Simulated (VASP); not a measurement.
Wanted: the native input for a VASP 6.6.1 run.

```
Task                   : single point
Functional             : PBEsol
Potentials or basis    : VASP PAW PBE potentials, release 64 (Fe, O)
Cutoff                 : 600 eV
k mesh                 : 10 × 10 × 10
Occupations            : gaussian, width 0.05 eV
Spin                   : collinear spin, ferromagnetic start
Starting moments       : [3.84, 0.23] μB
Hubbard terms          : Fe d U = 4.0 eV
Dipole correction      : no
Further INCAR settings : ALGO = Normal; EDIFF = 1e-06; NBANDS = 18
```

The structure of FeO lies in POSCAR:

```
FeO
1.0
    0.0000000000      2.1688074559      2.1688074559
    2.1688074559      0.0000000000      2.1688074559
    2.1688074559      2.1688074559      0.0000000000
Fe O
1 1
Direct
    0.0000000000      0.0000000000      0.0000000000
    0.5000000000      0.5000000000      0.5000000000
```

These files were run (other wordings do the same):

INCAR

```
PREC = Accurate
ENCUT = 600
EDIFF = 1E-6
ISMEAR = 0
SIGMA = 0.05
LREAL = False
LASPH = True
NELM = 200
ALGO = Normal
ISIF = 2
LWAVE = False
LCHARG = False
ISPIN = 2
MAGMOM = 3.84 0.23
LORBIT = 11
LMAXMIX = 4
LDAU = True
LDAUTYPE = 2
LDAUL = 2 -1
LDAUU = 4 0
LDAUJ = 0 0
LDAUPRINT = 1
GGA = PS
NBANDS = 18
GGA_COMPAT = False
```

KPOINTS

```
Automatic mesh
0
Gamma
  10 10 10
```

Potentials or basis: VASP PAW PBE potentials, release 64 (Fe, O).

Run with:

```sh
$ cat potpaw_PBE.64/Fe/POTCAR potpaw_PBE.64/O/POTCAR > POTCAR
$ mpirun -np 1 vasp_std > vasp.out
```

Results of the run:

```yaml
Pressure: -11.8 GPa
Band_gap_on_the_k_mesh: zero (filled and empty bands overlap)
Net_moment: 4.00 μB per cell
Site_moments: Fe +3.81; O +0.20 μB
Valence_electrons_inside_the_program's_atomic_spheres: Fe 6.71; O 4.97
```

Caveat: the cell stands under tension; the PAW data sets were made with another functional, which shifts forces and pressure a little; a cell with one magnetic atom can't hold antiferromagnetic order, which such compounds often take.

Run time: 81 s on 1 thread of Intel(R) Xeon(R) Processor (Emerald Rapids), on a shared host, peak memory 0.19 GiB.
